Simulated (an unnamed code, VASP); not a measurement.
**Al3Cu2: VASP beside the unnamed code**

```
Al Cu
1.0
     1.42687    0.82380   10.22074
    -1.42687    0.82380   10.22074
     0.00000   -1.64761   10.22074
Al Cu
3 2
Cartesian
  0.0000 0.0000 0.0000
  0.0000 0.0000 6.2667
  0.0000 0.0000 24.3955
  0.0000 0.0000 12.2141
  0.0000 0.0000 18.4481
```

Alike in both runs: functional PBE; k mesh 6 × 6 × 6; occupations gaussian, width 0.1 eV; no spin polarisation.

The unnamed code relaxed the structure, and its values are those at the end. VASP's run is a single point on that final structure, the one shown.

```csv
,VASP,unnamed code
version,VASP 6.6.1,unnamed code
potentials or method,"VASP PAW PBE potentials, release 64 (Al, Cu), cutoff 600 eV","scalar-relativistic, plane waves, PAW"
valence electrons in the cell,31,47
```

|  | VASP | unnamed code | unnamed code less VASP |
| --- | --- | --- | --- |
| gap on the k mesh at the Fermi level (eV) | none | none | - |
| pressure (GPa) | 0.3 | 0.2 | -0.07 |
| rms of the force components (eV/Å) | 0.018 | 0.010 | -0.0079 |

A gap of «none» marks a metal or a gap that the smearing closes. With one functional, cell and mesh, what is left measures potentials, basis and numerics. VASP's potentials hold 31 valence electrons a cell and the unnamed code's 47, so a difference there can come from the potentials and not from the codes.

The k mesh is coarse, so the values compare programs but aren't converged.

How long it took:

- unnamed code: 58 s of wall time on 1 thread of an Intel Xeon Platinum 8375C (Ice Lake), started by `dft run input.yaml --threads 1 --pin off --max-ram 2560MiB --backend cpu --events-out ev --progress --plain --runs-dir out`.

Each run was timed once on a shared host, so it is rough. The unnamed code's time covers its whole relaxation, of 14 steps. The unnamed code was a development build. These times show the scale of the cost.
